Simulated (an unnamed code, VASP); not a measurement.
## Two plane-wave programs on BaTiO3

The input INCAR:

```
PREC = Accurate
ENCUT = 1340
EDIFF = 1E-6
ISMEAR = 0
SIGMA = 0.02
LREAL = F
LASPH = T
NELM = 120
ALGO = Normal
ISIF = 2
LWAVE = F
LCHARG = F
GGA = PE
NBANDS = 28
GGA_COMPAT = F
```

Contents of KPOINTS:

```
Automatic mesh
0
Gamma
  8 8 8
```

File POSCAR:

```
BaTiO3
1.0
    4.0996359519      0.0000000000      0.0000000000
    0.0000000000      3.9986887195      0.0000000000
    0.0000000000      0.0000000000      3.9986887195
Ba Ti O
1 1 3
Direct
    0.5000000000      0.5000000000      0.5000000000
    0.0000000000      0.0000000000      0.0000000000
    0.5000000000      0.0000000000      0.0000000000
    0.0000000000      0.5000000000      0.0000000000
    0.0000000000      0.0000000000      0.5000000000
```

Input for the unnamed code:

```yaml
crystal:
  lattice:
    - [4.0996359519, 0.0, 0.0]
    - [0.0, 3.9986887195, 0.0]
    - [0.0, 0.0, 3.9986887195]
  atoms:
    - { symbol: Ba, position: [0.5, 0.5, 0.5] }
    - { symbol: Ti, position: [0.0, 0.0, 0.0] }
    - { symbol: O, position: [0.5, 0.0, 0.0] }
    - { symbol: O, position: [0.0, 0.5, 0.0] }
    - { symbol: O, position: [0.0, 0.0, 0.5] }
basis:
  ecutwfc: 420
kpoints:
  mp_grid: { grid: [8, 8, 8] }
  band_path: { path: [VBM, CBM], npoints: 2 }
hamiltonian:
  xc: pbe
scf:
  occupations: { method: gaussian, width: 0.02 }
output:
  forces: true
  stress: true
  eigenvalues: true
checkpoint:
  read: start.run
  write: ck
  compress: false
  write_wavefunctions: false
  write_every: 100000
```

Alike in both runs: task single point; functional PBE; k mesh 8 × 8 × 8; occupations gaussian, width 0.02 eV; no spin polarisation.

|  | VASP | unnamed code |
| --- | --- | --- |
| version | VASP 6.6.1 | unnamed code |
| potentials or method | VASP PAW PBE potentials, release 64 (Ba_sv, Ti_sv, O_h) | scalar-relativistic, plane waves, PAW |
| plane-wave cutoff (eV) | 1340 | 420 |
| valence electrons in the cell | 40 | 40 |

```csv
,VASP,unnamed code,unnamed code less VASP
gap on the k mesh at the Fermi level (eV),1.66,1.71,+0.054
least direct gap on the mesh (eV),1.85,1.87,+0.024
pressure (GPa),0.1,-1.4,-1.48
"traceless stress, the component that is largest in VASP (GPa)",-2.85,-2.75,+0.105
```

The functional is the same, so the differences come from potentials, cutoffs and numerics.

Spin-orbit coupling is off throughout.

Cost of the runs:

|  | unnamed code | VASP |
| --- | --- | --- |
| wall time | 7.5 s | not given |
| run on | 1 thread | 1 core |
| processor | Intel Xeon 6975P-C (Granite Rapids) | Intel Xeon Platinum 8488C (Sapphire Rapids) |
| launch command | `dft run input.yaml --threads 1 --pin off --max-ram 2560MiB --backend cpu --events-out ev --progress --plain --runs-dir out` | `mpirun -np 1 vasp_std > vasp.out` |

Each run was timed once on a shared host, so it is rough. A run may also have computed things that aren't shown. The unnamed code was a development build. These times show the scale of the cost.
